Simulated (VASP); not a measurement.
The system is Cd3SeS2.

```
Cd Se S
1.0
     4.25949    0.00000    0.00000
     0.00000    4.25949    0.00000
     0.00000    0.00000    7.79335
Cd Se S
3 1 2
Cartesian
  0.0000 2.1297 3.8967
  2.1297 0.0000 3.8967
  2.1297 2.1297 0.0000
  0.0000 0.0000 3.8967
  2.1297 2.1297 2.0964
  2.1297 2.1297 5.6969
```

The cell was generated, and may not be a known phase.

* Program: VASP 6.6.1
* Task: relaxation of cell and atoms
* Functional: PBE
* Potentials or basis: VASP PAW PBE potentials, release 64 (Cd, Se, S)
* Cutoff: 500 eV
* k mesh: 3 × 3 × 2
* Occupations: gaussian, width 0.15 eV
* Spin: no spin polarisation

At the start: pressure 43.0 GPa; volume 23.57 Å³/atom.

Question: How do energy, volume and symmetry change on relaxing?

Answer: Over 10 steps the energy falls by 1346.5 meV/atom and the volume is 35.00 Å³/atom (+48.5 %); space group P4/mmm (No. 123, to 0.1 Å) before and after.

Step by step:
```tsv
step	energy change (eV)	largest force (eV/Å)	pressure (GPa)	volume (Å³)
1	0.0000	3.2708	43.00	141.40
2	-5.5242	0.7236	-5.45	312.37
3	-7.6195	0.3245	-0.92	219.91
4	-7.8914	1.2074	-0.21	215.80
5	-7.8978	1.4003	-0.01	215.08
6	-8.0342	0.7080	-0.21	213.47
7	-8.0737	0.0910	-0.26	211.65
8	-8.0759	0.0721	-0.26	212.01
9	-8.0759	0.0436	-0.26	211.94
10	-8.0791	0.0289	0.01	210.02
```

Final structure:
```
CELL_PARAMETERS angstrom
5.18539 0.00000 0.00000
0.00000 5.18539 0.00000
0.00000 0.00000 7.81086
ATOMIC_POSITIONS crystal
Cd 0.00000 0.50000 0.50000
Cd 0.50000 0.00000 0.50000
Cd 0.50000 0.50000 0.00000
Se 0.00000 0.00000 0.50000
S 0.50000 0.50000 0.30014
S 0.50000 0.50000 0.69986
```

Caveat: the k points lie up to 0.40 Å⁻¹ apart in the final cell; the volume moved by over 15 % at a fixed basis, so the end points are rough.

Cost: the PBE cell relaxation behind this (6 atoms in its input) took 3.4 min on one MPI rank of Intel Xeon (Emerald Rapids). Launch command: `mpirun -np 1 vasp_std > vasp.out`. The host was shared with other jobs.
